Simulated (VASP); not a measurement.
Here is a VASP 6.6.1 calculation.

File INCAR:

```
PREC     = Accurate       # precision mode
ENCUT    = 600            # plane-wave cutoff, eV
EDIFF    = 1E-6           # SCF threshold, eV
ISMEAR   = 0              # smearing method
SIGMA    = 0.1            # smearing width, eV
LREAL    = F              # projectors in reciprocal space
LASPH    = T              # aspherical terms in the spheres
NELM     = 80             # most SCF steps
ALGO     = Normal         # electronic algorithm
ISIF     = 3              # what is computed and relaxed
LWAVE    = F              # write WAVECAR
LCHARG   = F              # write CHGCAR
GGA      = PE             # functional
IBRION   = 2              # ionic algorithm
NSW      = 90             # ionic steps
EDIFFG   = -0.04          # ionic threshold
```

Contents of KPOINTS:

```
Automatic mesh
0
Gamma
  6 6 2
```

File POSCAR:

```
Zn2Pb
1.0
    3.0664113900      0.0000000000      0.0000000000
   -1.5332056900      2.6555901600      0.0000000000
    0.0000000000      0.0000000000     14.8986148000
Zn Pb
4 2
Direct
    0.0000000000      0.0000000000      0.7128624800
    0.0000000000      0.0000000000      0.2871375200
    0.3333333300      0.6666666700      0.4290458400
    0.6666666700      0.3333333300      0.5709541600
    0.3333333300      0.6666666700      0.8924930500
    0.6666666700      0.3333333300      0.1075069500
```

Potentials or basis: VASP PAW PBE potentials, release 64 (Zn, Pb_d).

Launch:

```bash
$ cat potpaw_PBE.64/Zn/POTCAR potpaw_PBE.64/Pb_d/POTCAR > POTCAR
$ mpirun -np 1 vasp_std > vasp.out
```

Task: What does it give for the relaxed volume?

Result: 22.31 Å³/atom.

Task: Predict the band gap on the k mesh.

Result: Zero (bands 38 and 39 overlap by 5.24 eV).

Task: Estimate the space group after relaxing (to 0.1 Å).

Result: P-3m1 (No. 164).

Task: Estimate the relaxed cell.

Result: a = 3.320 Å, b = 3.320 Å, c = 14.027 Å, α = 90.00°, β = 90.00°, γ = 120.00°.

Final structure:
```
Zn Pb
1.0
     3.31987    0.00000    0.00000
    -1.65994    2.87509    0.00000
     0.00000    0.00000   14.02712
Zn Pb
4 2
Direct
  0.00000 0.00000 0.70070
  0.00000 0.00000 0.29930
  0.33333 0.66667 0.43147
  0.66667 0.33333 0.56853
  0.33333 0.66667 0.88036
  0.66667 0.33333 0.11964
```

Caveat: the k points lie up to 0.36 Å⁻¹ apart in the final cell, too coarse for converged energies and pressures of a metal; spin-orbit coupling is left out, which moves the levels of the heavy elements.

Timing: the PBE cell relaxation behind this (6 atoms in its input) took 7.7 min (wall time) on one MPI rank of AMD EPYC 9R45 (Zen 5). The host was shared with other jobs.
